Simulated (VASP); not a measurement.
# Sb (Fm-3m) in VASP: further runs

The runs below take Sb through single point, with PBE.

Everything below comes from runs of VASP 6.6.1. Logs are shortened: lines on timing, memory, paths and dates and some standing lists are left out, and cuts for length are marked.

### Step 1. The cell of the first run

Symmetry: Fm-3m, No. 225, cubic system. The conventional cell has a = 4.791 Å, b = 4.791 Å, c = 4.791 Å, α = 90.00°, β = 90.00°, γ = 90.00°. Sb (site symmetry m-3m) has 12 Sb at 3.39 Å within 4.5 Å.

This isn't the form of Sb at room conditions, which is rhombohedral.

### Step 2. Single point, PBE

File INCAR:

```
SYSTEM = Sb
PREC = Accurate ; ENCUT = 520
EDIFF = 1E-6 ; ISMEAR = -1
SIGMA = 0.05 ; LREAL = .FALSE.
LASPH = .TRUE. ; NELM = 60
ALGO = Normal ; ISIF = 2
LWAVE = .FALSE. ; LCHARG = .FALSE.
GGA = PE ; NBANDS = 8
```

File KPOINTS:

```
regular mesh
0
G
  16 16 16
  0 0 0
```

File POSCAR:

```
Sb
1.0
    0.0000000000      2.3957138516      2.3957138516
    2.3957138516      0.0000000000      2.3957138516
    2.3957138516      2.3957138516      0.0000000000
Sb
1
Direct
    0.0000000000      0.0000000000      0.0000000000
```

Potentials or basis: VASP PAW PBE potentials, release 64 (Sb).

Launch:

```
cat potpaw_PBE.64/Sb/POTCAR > POTCAR
mpirun -np 1 vasp_std > vasp.out
```

OUTCAR:

```text
SYSTEM = Sb
   PREC = Accurate
   ENCUT = 520
   EDIFF = 1E-6
   ISMEAR = -1
   LREAL = .FALSE.
   LASPH = .TRUE.
   NELM = 60
   ISIF = 2
   GGA = PE

 ion  position               nearest neighbor table
   1  0.000  0.000  0.000-

  LATTYP: Found a face centered cubic cell.
 ALAT       =     4.7914277032

  Lattice vectors:

 A1 = (   0.0000000000,   2.3957138516,   2.3957138516)
 A2 = (   2.3957138516,   0.0000000000,   2.3957138516)
 A3 = (   2.3957138516,   2.3957138516,   0.0000000000)

Analysis of symmetry for initial positions (statically):
=====================================================================
 Subroutine PRICEL returns:
 Original cell was already a primitive cell.

 Routine SETGRP: Setting up the symmetry group for a
 face centered cubic supercell.

 Subroutine GETGRP returns: Found 48 space group operations
 (whereof 48 operations were pure point group operations)
 out of a pool of 48 trial point group operations.

The static configuration has the point symmetry O_h .

Analysis of symmetry for dynamics (positions and initial velocities):
=====================================================================
 Subroutine PRICEL returns:
 Original cell was already a primitive cell.

 Routine SETGRP: Setting up the symmetry group for a
 face centered cubic supercell.

 Subroutine GETGRP returns: Found 48 space group operations
 (whereof 48 operations were pure point group operations)
 out of a pool of 48 trial point group operations.

The dynamic configuration has the point symmetry O_h .

 Subroutine INISYM returns: Found 48 space group operations
 (whereof 48 operations are pure point group operations),
 and found     1 'primitive' translations

----------------------------------------------------------------------------------------

                                     Primitive cell

  volume of cell :      27.5001

  direct lattice vectors                    reciprocal lattice vectors
     0.000000000  2.395713852  2.395713852    -0.208706060  0.208706060  0.208706060
     2.395713852  0.000000000  2.395713852     0.208706060 -0.208706060  0.208706060
     2.395713852  2.395713852  0.000000000     0.208706060  0.208706060 -0.208706060

  length of vectors
     3.388051020  3.388051020  3.388051020     0.361489501  0.361489501  0.361489501

  position of ions in fractional coordinates (direct lattice)
     0.000000000  0.000000000  0.000000000

  ion indices of the primitive-cell ions
   primitive index   ion index
                 1           1

----------------------------------------------------------------------------------------

 KPOINTS: regular mesh

Automatic generation of k-mesh.
 Grid dimensions read from file:
 generate k-points for:   16   16   16

 Generating k-lattice:

  Cartesian coordinates                     Fractional coordinates (reciprocal lattice)
    -0.013044129  0.013044129  0.013044129     0.062500000  0.000000000  0.000000000
     0.013044129 -0.013044129  0.013044129     0.000000000  0.062500000  0.000000000
     0.013044129  0.013044129 -0.013044129     0.000000000  0.000000000  0.062500000

  Length of vectors
     0.022593094  0.022593094  0.022593094

  Shift w.r.t. Gamma in fractional coordinates (k-lattice)
     0.000000000  0.000000000  0.000000000

 Subroutine IBZKPT returns following result:
 ===========================================

 Found    145 irreducible k-points:

 Following reciprocal coordinates:
            Coordinates               Weight
  0.000000  0.000000  0.000000      1.000000
  0.062500  0.000000  0.000000      8.000000
  0.125000  0.000000  0.000000      8.000000
  0.187500  0.000000  0.000000      8.000000
  0.250000  0.000000  0.000000      8.000000
  0.312500  0.000000  0.000000      8.000000
[... 16 lines left out ...]
 -0.125000  0.062500  0.000000     24.000000
 -0.062500  0.062500  0.000000     12.000000
 [... further k-points ...]
   k-points           NKPTS =    145   k-points in BZ     NKDIM =    145   number of bands    NBANDS=      8
   number of dos      NEDOS =    301   number of ions     NIONS =      1
   total plane-waves  NPLWV =  21952
   dimension x,y,z NGX =    28 NGY =   28 NGZ =   28
   dimension x,y,z NGXF=    56 NGYF=   56 NGZF=   56
   ions per type =               1
   NGX,Y,Z   is equivalent  to a cutoff of  13.74, 13.74, 13.74 a.u.
   NGXF,Y,Z  is equivalent  to a cutoff of  27.48, 27.48, 27.48 a.u.
 SYSTEM =  Sb
   PREC   = accura    normal or accurate (medium, high low for compatibility)
   ISTART =      0    job   : 0-new  1-cont  2-samecut
   ICHARG =      2    charge: 1-file 2-atom 10-const
   ISPIN  =      1    spin polarized calculation?
   LNONCOLLINEAR =      F non collinear calculations
   LSORBIT =      F    spin-orbit coupling
   LASPH  =      T    aspherical Exc in radial PAW
   ENCUT  =  520.0 eV  38.22 Ry    6.18 a.u.   6.30  6.30  6.30*2*pi/ulx,y,z
   NELM   =     60;   NELMIN=  2; NELMDL= -5     # of ELM steps
   EDIFF  = 0.1E-05   stopping-criterion for ELM
   LREAL  =      F    real-space projection
   EDIFFG = 0.1E-04   stopping-criterion for IOM
   NSW    =      0    number of steps for IOM
   IBRION =     -1    ionic relax: 0-MD 1-quasi-New 2-CG
   NFREE  =      0    steps in history (QN), initial steepest desc. (CG)
   ISIF   =      2    stress and relaxation
   ISYM   =      2    0-nonsym 1-usesym 2-fastsym
   POTIM  = 0.5000    time-step for ionic-motion
   TEBEG  =    0.0;   TEEND  =   0.0 temperature during run
   PSTRESS=    0.0 pullay stress
   NELECT =       5.0000    total number of electrons
   NUPDOWN=      -1.0000    fix difference up-down
   EMIN   =  10.00;   EMAX   =-10.00  energy-range for DOS
   EFERMI =   0.00;   METHOD = LEGACY
   ISMEAR =    -1;   SIGMA  =   0.05  broadening in eV -4-tet -1-fermi 0-gaus
   EFERMI_NEDOS =   21; number of points for ismear=-14 and -15
   IALGO  =     38    algorithm
   IMIX   =      4    mixing-type and parameters
     AMIX     =   0.40;   BMIX     =  1.00
     AMIX_MAG =   1.60;   BMIX_MAG =  1.00
  volume/ion in A,a.u.               =      27.50       185.58
  Fermi-wavevector in a.u.,A,eV,Ry     =   0.927442  1.752610 11.703022  0.860148
  Thomas-Fermi vector in A             =   2.053512
   LORBIT       =      0    0 simple, 1 ext, 2 COOP (PROOUT), +10 PAW based schemes
   GGA     = PE    functional components
[... 5 lines left out ...]
 non-spin polarized calculation
  energy-cutoff  :      520.00
  volume of cell :       27.50
 maximum number of plane-waves:       754
 NGX is ok and might be reduce to    28

 number of electron       5.0000000 magnetization

 Free energy of the ion-electron system (eV)
  ---------------------------------------------------
  ext. energy  EPLUGINS =         0.00000000
  ---------------------------------------------------
  free energy    TOTEN  =        -3.82180161 eV

  energy without entropy =       -3.81408230  energy(sigma->0) =       -3.81794196

 E-fermi :   8.2323     XC(G=0): -10.1420

 val. band max:        8.2131898649   @ k =   0.4375   0.2500   0.0000
 cond. band min:       8.2356005301   @ k =   0.5000   0.4375   0.0625
 fundamental gap:      0.0224106652
 Fermi energy:         8.2322764698

 k-point     1 :       0.0000    0.0000    0.0000
  band No.  band energies     occupation
      1      -4.5100      2.00000
      2      13.4187      0.00000
      3      13.4187      0.00000
      4      13.4187      0.00000
      5      18.1379      0.00000
      6      18.1379      0.00000
      7      18.1379      0.00000
      8      18.4958      0.00000

 k-point     2 :       0.0625    0.0000    0.0000
  band No.  band energies     occupation
      1      -4.4342      2.00000
      2      12.6844      0.00000
      3      13.3190      0.00000
      4      13.3190      0.00000
      5      17.4403      0.00000
      6      18.3033      0.00000
      7      18.3033      0.00000
      8      19.6530      0.00000

 k-point     3 :       0.1250    0.0000    0.0000
  band No.  band energies     occupation
      1      -4.2077      2.00000
      2      11.0798      0.00000
      3      13.0657      0.00000
      4      13.0657      0.00000
      5      16.9510      0.00000
      6      18.6967      0.00000
      7      18.6967      0.00000
      8      20.6649      0.00000

 k-point     4 :       0.1875    0.0000    0.0000
  band No.  band energies     occupation
      1      -3.8328      2.00000
      2       9.2514      0.00000
      3      12.7463      0.00000
      4      12.7463      0.00000
      5      16.6169      0.00000
      6      18.8999      0.00000
      7      18.8999      0.00000
      8      20.6474      0.00000

 k-point     5 :       0.2500    0.0000    0.0000
  band No.  band energies     occupation
      1      -3.3158      2.00000
      2       7.4424      2.00000
      3      12.4301      0.00000
      4      12.4301      0.00000
      5      16.3964      0.00000
      6      18.5361      0.00000
      7      18.5361      0.00000
      8      19.8175      0.00000
[... 177 lines left out ...]
 k-point    22 :      -0.1875    0.0625    0.0000
  band No.  band energies     occupation
      1      -3.6093      2.00000
      2       8.6707      0.00031
      3      11.6022      0.00000
      4      13.0558      0.00000
      5      16.9001      0.00000
      6      18.5203      0.00000
      7      18.7232      0.00000
      8      19.9908      0.00000

 k-point    23 :      -0.1250    0.0625    0.0000
  band No.  band energies     occupation
      1      -4.0320      2.00000
      2      10.4649      0.00000
      3      11.9996      0.00000
      4      13.3298      0.00000
      5      17.0494      0.00000
      6      18.5259      0.00000
      7      19.0152      0.00000
      8      20.0185      0.00000

 k-point    24 :      -0.0625    0.0625    0.0000
  band No.  band energies     occupation
      1      -4.3082      2.00000
      2      11.9964      0.00000
      3      12.5729      0.00000
      4      13.4367      0.00000
      5      17.1857      0.00000
      6      18.2826      0.00000
      7      18.7142      0.00000
      8      20.5800      0.00000

 [... further k-points ...]
[... 5 lines left out ...]
  --------------------------------------------------------------------------------------
  -------------------------------------------------------------------------------------
  Total       -0.0252544     -0.0252544     -0.0252544      0.0000000      0.0000000     -0.0000000
  in kB       -1.4713385     -1.4713385     -1.4713385      0.0000000      0.0000000     -0.0000000
  external PRESSURE =      -1.4713385 kB  Pullay stress =       0.0000000 kB

 VOLUME and BASIS-vectors are now :
 -----------------------------------------------------------------------------
  energy-cutoff  :      520.00
  volume of cell :       27.50
      direct lattice vectors                 reciprocal lattice vectors
     0.000000000  2.395713852  2.395713852    -0.208706060  0.208706060  0.208706060
     2.395713852  0.000000000  2.395713852     0.208706060 -0.208706060  0.208706060
     2.395713852  2.395713852  0.000000000     0.208706060  0.208706060 -0.208706060

 POSITION                                       TOTAL-FORCE (eV/Angst)
 -----------------------------------------------------------------------------------
      0.00000      0.00000      0.00000         0.000000      0.000000     -0.000000
 -----------------------------------------------------------------------------------
    total drift:                                0.000000      0.000000      0.000000

  FREE ENERGIE OF THE ION-ELECTRON SYSTEM (eV)
  ---------------------------------------------------
  free  energy   TOTEN  =        -3.8218016145 eV

  energy  without entropy=       -3.8140823009  energy(sigma->0) =       -3.81794196
```

It took 11 s on 1 thread of Intel Xeon 6975P-C (Granite Rapids), shared host; peak memory 0.17 GiB.

What came out:

- Free energy: -3.8218 eV
- Pressure: -0.1 GPa
- Band gap on the k mesh: zero (an odd number of electrons rules out a gap without spin polarisation)

Caveat: spin-orbit coupling is left out, which moves the levels of the heavy elements; an odd number of electrons without spin polarisation forces a metal; a magnetic or distorted state may lie lower.

### Step 3. Single point, PBE

File INCAR:

```
SYSTEM = Sb
  ALGO = Normal
  EDIFF = 1E-6
  ENCUT = 520
  GGA = PE
  ISIF = 2
  ISMEAR = -1
  LASPH = .True.
  LCHARG = .False.
  LREAL = .False.
  LWAVE = .False.
  NBANDS = 12
  NELM = 60
  PREC = Accurate
  SIGMA = 0.05
```

File KPOINTS:

```
k-points
0
Gamma
  10 10 7
  0 0 0
```

File POSCAR:

```
Sb
1.0
    2.3957138516      2.3957138516      0.0000000000
   -2.3957138516      2.3957138516      0.0000000000
    0.0000000000      0.0000000000      4.7914277032
Sb
2
Direct
    0.0000000000      0.0000000000      0.0000000000
    0.5000000000      0.5000000000      0.5000000000
```

Potentials or basis: VASP PAW PBE potentials, release 64 (Sb).

Launch:

```
cat potpaw_PBE.64/Sb/POTCAR > POTCAR
mpirun -np 1 vasp_std > vasp.out
```

Run time: 13 s. Hardware: 1 thread of Intel Xeon 6975P-C (Granite Rapids), shared host; peak memory 0.2 GiB.

It converged, with:

| Quantity | Value |
| --- | --- |
| Free energy | -7.6383 eV |
| Pressure | -0.2 GPa |
| Band gap on the k mesh | zero (bands 5 and 6 overlap by 5.86 eV) |

Levels at points of the mesh, in eV from the Fermi level:
| k point | band 2 | band 3 | band 4 | band 5 | band 6 | band 7 | band 8 | band 9 |
| --- | --- | --- | --- | --- | --- | --- | --- | --- |
| (0.00, 0.00, 0.00) | -7.55 | -4.79 | 0.39 | 0.39 | 4.14 | 4.63 | 5.18 | 5.18 |
| (0.50, 0.00, 0.00) | -9.69 | -2.47 | -2.47 | -1.37 | -1.37 | 3.30 | 3.30 | 7.14 |
| (0.50, 0.50, 0.00) | -7.55 | -4.79 | -4.79 | 0.39 | 0.39 | 0.39 | 0.39 | 4.14 |

Caveat: spin-orbit coupling is left out, which moves the levels of the heavy elements.

### Step 4. Single point, PBE

File INCAR:

```
PREC = Accurate
ENCUT = 520
EDIFF = 1E-6
ISMEAR = -1
SIGMA = 0.05
LREAL = False
LASPH = True
NELM = 60
ALGO = Normal
ISIF = 2
LWAVE = False
LCHARG = False
GGA = PE
NBANDS = 12
```

File KPOINTS:

```
regular mesh
0
Gamma
  10 10 7
```

POSCAR is that of step 3.

Launch:

```
cat potpaw_PBE.64/Sb/POTCAR > POTCAR
mpirun -np 1 vasp_std > vasp.out
```

It took 12 s on 1 thread of Intel Xeon 6975P-C (Granite Rapids), shared host; peak memory 0.19 GiB.

The run converged. Its results:

```yaml
Free_energy: -7.6383 eV
Pressure: -0.2 GPa
Band_gap_on_the_k_mesh: zero (bands 5 and 6 overlap by 5.86 eV)
```

Levels at points of the mesh, in eV from the Fermi level:
```
           k point  band 2  band 3  band 4  band 5  band 6  band 7  band 8  band 9
(0.00, 0.00, 0.00)   -7.55   -4.79    0.39    0.39    4.14    4.63    5.18    5.18
(0.50, 0.00, 0.00)   -9.69   -2.47   -2.47   -1.37   -1.37    3.30    3.30    7.14
(0.50, 0.50, 0.00)   -7.55   -4.79   -4.79    0.39    0.39    0.39    0.39    4.14
```

Caveat: spin-orbit coupling is left out, which moves the levels of the heavy elements.

The gap in the log of VASP goes by the Fermi energy; the results here count the filled bands.